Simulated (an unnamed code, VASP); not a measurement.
**Two plane-wave programs on Zr2TiO6**

```
Zr Ti O
1.0
     0.00000    3.19079    0.00000
    -0.18164    0.00000    4.89360
     7.47015   -1.59540   -0.00005
Zr Ti O
2 1 6
Direct
  0.34650 0.98377 0.69301
  0.65350 0.01623 0.30699
  0.00000 0.50000 0.00000
  0.44128 0.67925 0.88256
  0.77779 0.80518 0.55559
  0.09282 0.79025 0.18563
  0.90718 0.20975 0.81437
  0.22221 0.19482 0.44441
  0.55872 0.32075 0.11744
```

Alike in both runs: task single point; functional PBE; k mesh 4 × 4 × 4; occupations gaussian, width 0.1 eV; no spin polarisation.

```csv
,VASP,unnamed code
version,VASP 6.6.1,unnamed code
potentials or method,"VASP PAW PBE potentials, release 64 (Zr_sv, Ti_sv, O)","scalar-relativistic, plane waves, PAW"
plane-wave cutoff (eV),600,420
valence electrons in the cell,72,72
```

|  | VASP | unnamed code | unnamed code less VASP |
| --- | --- | --- | --- |
| gap on the k mesh at the Fermi level (eV) | 2.35 | 2.38 | +0.026 |
| least direct gap on the mesh (eV) | 2.46 | 2.48 | +0.026 |
| pressure (GPa) | 0.2 | 0.0 | -0.21 |
| traceless stress, the component that is largest in VASP (GPa) | 0.21 | 0.09 | -0.120 |
| rms of the force components (eV/Å) | 0.015 | 0.005 | -0.0101 |

Atom by atom the forces differ by 0.013 eV/Å (rms over components). With one functional, cell and mesh, what is left measures potentials, basis and numerics.

The k mesh is coarse, so the values compare programs but aren't converged.

Run times:

|  | VASP | unnamed code |
| --- | --- | --- |
| wall time | not given | 2 s |
| run on | 1 core | 4 threads |
| processor | virtual AMD Turin | Arm Neoverse V2 |
| launch command | `mpirun -np 1 vasp_std > vasp.out` | `dft run input.yaml --threads 4 --pin off --max-ram 8192MiB --backend cpu --events-out ev --progress --plain --runs-dir out` |

Each run was timed once on a host shared with other jobs, which can slow it. A run may also have computed things that aren't shown. The unnamed code was a development build.
